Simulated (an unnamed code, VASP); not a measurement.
**Two plane-wave programs on TePb**

INCAR

```
PREC = Accurate ; ENCUT = 500
EDIFF = 1E-6 ; ISMEAR = 0
SIGMA = 0.1 ; LREAL = False
LASPH = True ; NELM = 120
ALGO = Normal ; ISIF = 2
LWAVE = False ; LCHARG = True
GGA = PE ; LELF = True
LVHAR = True ; NBANDS = 17
GGA_COMPAT = False
```

KPOINTS

```
Automatic mesh
0
Gamma
  6 6 6
```

POSCAR

```
TePb
1.0
    0.0000000000      3.2310000000      3.2310000000
    3.2310000000      0.0000000000      3.2310000000
    3.2310000000      3.2310000000      0.0000000000
Pb Te
1 1
Direct
    0.0000000000      0.0000000000      0.0000000000
    0.5000000000      0.5000000000      0.5000000000
```

Input for the unnamed code:

```yaml
crystal:
  lattice:
    - [0.0, 3.231, 3.231]
    - [3.231, 0.0, 3.231]
    - [3.231, 3.231, 0.0]
  atoms:
    - { symbol: Pb, position: [0.0, 0.0, 0.0] }
    - { symbol: Te, position: [0.5, 0.5, 0.5] }
basis:
  ecutwfc: 420
kpoints:
  mp_grid: { grid: [6, 6, 6] }
hamiltonian:
  xc: pbe
  pseudopotentials: { kind: paw, paw: { folder: soft_1 } }
scf:
  occupations: { method: gaussian, width: 0.1 }
output:
  forces: true
  stress: true
  eigenvalues: true
```

Alike in both runs: task single point; functional PBE; k mesh 6 × 6 × 6; occupations gaussian, width 0.1 eV; no spin polarisation.

|  | VASP | unnamed code |
| --- | --- | --- |
| version | VASP 6.6.1 | unnamed code |
| potentials or method | VASP PAW PBE potentials, release 64 (Pb_d, Te) | scalar-relativistic, plane waves, PAW |
| plane-wave cutoff (eV) | 500 | 420 |
| valence electrons in the cell | 20 | 30 |

The unnamed code gave:

| Quantity | Value |
| --- | --- |
| gap on the k mesh at the Fermi level (eV) | 0.74 |
| least direct gap on the mesh (eV) | 0.74 |
| pressure (GPa) | 2.2 |

Which values does VASP return?

gap on the k mesh at the Fermi level (eV): 0.74; least direct gap on the mesh (eV): 0.74; pressure (GPa): 2.1.

With one functional, cell and mesh, what is left measures potentials, basis and numerics. VASP's potentials hold 20 valence electrons a cell and the unnamed code's 30, so a difference there can come from the potentials and not from the codes.

Spin-orbit coupling is off throughout.

Run times:

- unnamed code: 0.38 s of wall time on 4 threads of an Intel Xeon 6975P-C (Granite Rapids), started by `dft run input.yaml --threads 4 --pin off --max-ram 10240MiB --backend cpu --events-out ev --progress --plain --runs-dir out`.

Each run was timed once on a shared host, so it is rough. A run may also have computed things that aren't shown. The unnamed code was a development build.
